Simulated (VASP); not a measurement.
Here is a VASP 6.6.1 calculation.

File INCAR:

```
SYSTEM = Ti3O4
ALGO = Normal
EDIFF = 1E-6
ENCUT = 600
GGA = PS
GGA_COMPAT = .False.
ISIF = 2
ISMEAR = 0
LASPH = .True.
LCHARG = .False.
LREAL = .False.
LWAVE = .False.
NBANDS = 39
NELM = 120
PREC = Accurate
SIGMA = 0.15
```

KPOINTS

```
k-points
0
Gamma
  8 8 14
  0 0 0
```

File POSCAR:

```
Ti3O4
1.0
    2.9128162305     -4.0303540204      0.0000000000
    2.9128162305      4.0303540204      0.0000000000
    0.0000000000      0.0000000000      2.9690273776
Ti O
3 4
Direct
    0.0000000000      0.0000000000      0.5000000000
    0.5000000000      0.0000000000      0.0000000000
    0.0000000000      0.5000000000      0.0000000000
    0.7627833108      0.7627833108      0.0000000000
    0.2588765552      0.7411234448      0.5000000000
    0.2372166892      0.2372166892      0.0000000000
    0.7411234448      0.2588765552      0.5000000000
```

Potentials or basis: VASP PAW PBE potentials, release 64 (Ti_sv, O).

Run with:

```sh
$ cat potpaw_PBE.64/Ti_sv/POTCAR potpaw_PBE.64/O/POTCAR > POTCAR
$ mpirun -np 1 vasp_std > vasp.out
```

(1) What does it give for the largest force?

(2) Estimate the pressure.

(3) What does it give for the band gap on the k mesh?

## Answers

(1) 0.023 eV/Å.

(2) 0.6 GPa.

(3) zero (bands 30 and 31 overlap by 1.10 eV).

Caveat: the PAW data sets were made with another functional, which shifts forces and pressure a little; semilocal functionals often make such compounds metallic where correlation or magnetic order opens a gap, which also shifts bond lengths.

The PBEsol single point behind this (7 atoms in its input) took 11 min on one MPI rank of virtual AMD Turin. The host was shared, so the time is rough.
